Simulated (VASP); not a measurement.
The system is Mo.

```
CELL_PARAMETERS angstrom
-1.57339 1.57339 1.57339
1.57339 -1.57339 1.57339
1.57339 1.57339 -1.57339
ATOMIC_POSITIONS crystal
Mo 0.00000 0.00000 0.00000
```

* Program: VASP 6.6.1
* Task: relaxation of cell and atoms
* Functional: PBEsol
* Potentials or basis: VASP PAW PBE potentials, release 64 (Mo_sv)
* Cutoff: 500 eV
* k mesh: 17 × 17 × 17
* Occupations: fermi-dirac, width 0.08 eV
* Spin: no spin polarisation

At the start: pressure -3.8 GPa; volume 15.58 Å³/atom.

Question: How do energy, volume and symmetry change on relaxing?

Answer: Over 4 steps the energy falls by 2.6 meV/atom and the volume is 15.36 Å³/atom (-1.4 %); space group Im-3m (No. 229, to 0.1 Å) before and after.

Step by step:
```tsv
step	energy change (eV)	largest force (eV/Å)	pressure (GPa)	volume (Å³)
1	0.0000	0.0000	-3.76	15.58
2	0.0190	0.0000	12.02	14.77
3	-0.0026	0.0000	-0.06	15.37
4	-0.0026	0.0000	0.02	15.36
```

Final structure:
```
Mo
1.0
    -1.56611    1.56611    1.56611
     1.56611   -1.56611    1.56611
     1.56611    1.56611   -1.56611
Mo
1
Direct
  0.00000 0.00000 0.00000
```

Caveat: the PAW data sets were made with another functional, which shifts forces and pressure a little.

Timing: the PBEsol cell relaxation behind this needed 37 s on one MPI rank of Intel Xeon 8481C. Command: `mpirun -np 1 vasp_std > vasp.out`. The host was shared with other jobs.
